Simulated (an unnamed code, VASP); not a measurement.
AuI3 in VASP and in the unnamed code

The input INCAR:

```
SYSTEM = AuI3
PREC = Accurate
ENCUT = 520
EDIFF = 1E-6
ISMEAR = 0
SIGMA = 0.05
LREAL = .False.
LASPH = .True.
NELM = 60
ALGO = Normal
ISIF = 2
LWAVE = .False.
LCHARG = .True.
GGA = PE
LELF = .True.
LVHAR = .True.
NBANDS = 24
```

Contents of KPOINTS:

```
Automatic mesh
0
Gamma
  6 6 6
  0 0 0
```

File POSCAR:

```
AuI3
1.0
    5.6929682935      0.0000000000      0.0000000000
    0.0000000000      5.6929682935      0.0000000000
    0.0000000000      0.0000000000      5.8637573423
Au I
1 3
Direct
    0.0000000000      0.0000000000      0.0000000000
    0.5000000000      0.0000000000      0.0000000000
    0.0000000000      0.0000000000      0.5000000000
    0.0000000000      0.5000000000      0.0000000000
```

Input for the unnamed code:

```yaml
crystal:
  lattice:
    - [5.6929682935, 0.0, 0.0]
    - [0.0, 5.6929682935, 0.0]
    - [0.0, 0.0, 5.8637573423]
  atoms:
    - { symbol: Au, position: [0.0, 0.0, 0.0] }
    - { symbol: I, position: [0.5, 0.0, 0.0] }
    - { symbol: I, position: [0.0, 0.0, 0.5] }
    - { symbol: I, position: [0.0, 0.5, 0.0] }
basis:
  ecutwfc: 420
  ecutrho_ratio: 4
kpoints:
  mp_grid: { grid: [6, 6, 6] }
hamiltonian:
  xc: pbe
scf:
  occupations: { method: gaussian, width: 0.05 }
output:
  forces: true
  stress: true
  eigenvalues: true
```

Change from the starting cell: strain e3 = +0.03, atoms carried along.

Alike in both runs: task single point; functional PBE; k mesh 6 × 6 × 6; occupations gaussian, width 0.05 eV; no spin polarisation.

```csv
,VASP,unnamed code
version,VASP 6.6.1,unnamed code
potentials or method,"VASP PAW PBE potentials, release 64 (Au, I)","scalar-relativistic, plane waves, PAW"
plane-wave cutoff (eV),520,420
valence electrons in the cell,32,70
```

VASP gave:

```
gap on the k mesh at the Fermi level (eV)                     : none
pressure (GPa)                                                : -0.8
traceless stress, the component that is largest in VASP (GPa) : -0.72
```

Problem. What did the unnamed code give for the same quantities?

Solution. gap on the k mesh at the Fermi level (eV): none; pressure (GPa): -0.7; traceless stress, the component that is largest in VASP (GPa): -0.73.

A gap of «none» marks a metal or a gap that the smearing closes. With one functional, cell and mesh, what is left measures potentials, basis and numerics. VASP's potentials hold 32 valence electrons a cell and the unnamed code's 70, so a difference there can come from the potentials and not from the codes.

Spin-orbit coupling is off throughout.

How long it took:

|  | VASP | unnamed code |
| --- | --- | --- |
| wall time | not given | 6.5 s |
| run on | 1 core | 2 threads |
| processor | Intel Xeon 6975P-C (Granite Rapids) | Arm Neoverse V2 |
| launch command | `mpirun -np 1 vasp_std > vasp.out` | `dft run input.yaml --threads 2 --pin off --max-ram 2662MiB --backend cpu --events-out ev --progress --plain --runs-dir out` |

Each time is that of a single run on a shared host, so it is rough. A run may also have computed things that aren't shown. The unnamed code was a development build.
